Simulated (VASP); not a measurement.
Set up this calculation in VASP 6.6.1, as the native input.

```yaml
Task: single point
Functional: PBEsol
Potentials_or_basis: VASP PAW PBE potentials, release 64 (Co, Pt, O)
Cutoff: 520 eV
k_mesh: 18 × 18 × 18
Occupations: gaussian, width 0.1 eV
Spin: no spin polarisation
Dipole_correction: no
Further_INCAR_settings: ALGO = Normal; EDIFF = 1e-06; NBANDS = 24
```

The structure of CoPtO2 lies in POSCAR:

```
CoPtO2
1.0
    1.3874530712      0.8010464041      5.8683152791
   -1.3874530712      0.8010464041      5.8683152791
    0.0000000000     -1.6020928083      5.8683152791
Co Pt O
1 1 2
Direct
    0.5000000000      0.5000000000      0.5000000000
    0.0000000000      0.0000000000      0.0000000000
    0.8880596934      0.8880596934      0.8880596934
    0.1119403066      0.1119403066      0.1119403066
```

One way to write it, as run:

INCAR

```
PREC = Accurate
ENCUT = 520
EDIFF = 1E-6
ISMEAR = 0
SIGMA = 0.1
LREAL = F
LASPH = T
NELM = 80
ALGO = Normal
ISIF = 2
LWAVE = F
LCHARG = F
GGA = PS
NBANDS = 24
```

KPOINTS

```
regular mesh
0
Gamma
  18 18 18
```

Potentials or basis: VASP PAW PBE potentials, release 64 (Co, Pt, O).

The run is started by

```bash
$ cat potpaw_PBE.64/Co/POTCAR potpaw_PBE.64/Pt/POTCAR potpaw_PBE.64/O/POTCAR > POTCAR
$ mpirun -np 1 vasp_std > vasp.out
```

Results of the run:

The pressure is 8.7 GPa. The largest force is 0.006 eV/Å. The band gap on the k mesh is zero (an odd number of electrons rules out a gap without spin polarisation).

Caveat: the cell stands under pressure; the PAW data sets were made with another functional, which shifts forces and pressure a little; spin-orbit coupling is left out, which moves the levels of the heavy elements; an odd number of electrons without spin polarisation forces a metal; a magnetic or distorted state may lie lower; the run has no spin polarisation; semilocal functionals often make such compounds metallic where correlation or magnetic order opens a gap, which also shifts bond lengths.

It took 22 min on 1 thread of AMD EPYC 9R45 96-Core Processor (Zen 5), with other jobs on the host, peak memory 0.74 GiB.
